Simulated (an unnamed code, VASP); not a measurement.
**CaB in VASP and in the unnamed code**

```
Ca B
1.0
     3.08079    0.00000    0.00000
     0.00000    3.08079    0.00000
     0.00000    0.00000    3.08079
Ca B
1 1
Direct
  0.00000 0.00000 0.00000
  0.50000 0.50000 0.50000
```

Alike in both runs: task relaxation of cell and atoms; functional PBE; k mesh 6 × 6 × 6; occupations gaussian, width 0.1 eV; no spin polarisation.

|  | VASP | unnamed code |
| --- | --- | --- |
| version | VASP 6.6.1 | unnamed code |
| potentials or method | VASP PAW PBE potentials, release 64 (Ca_sv, B), cutoff 500 eV | scalar-relativistic, plane waves, PAW |
| valence electrons in the cell | 13 | 13 |

```csv
,VASP,unnamed code,unnamed code less VASP
"gap on the k mesh at the Fermi level, each at its own relaxed structure (eV)",none,none,-
relaxed volume (Å³/atom),17.58,17.41,-0.164
relaxed cell length with the largest relative difference (Å),3.276,3.266,-0.0102
```

A gap of «none» marks a metal or a gap that the smearing closes.

Noted on VASP's run: the volume moved by over 15 %.

How long it took:

- unnamed code: 5.8 s of wall time on 1 thread of an Arm Neoverse N1, started by `dft run input.yaml --threads 1 --pin off --max-ram 2560MiB --backend cpu --events-out ev --progress --plain --runs-dir out`.

Each run was timed once on a host shared with other jobs, which can slow it. The unnamed code's time covers its whole relaxation, of 5 steps. The unnamed code was a development build.
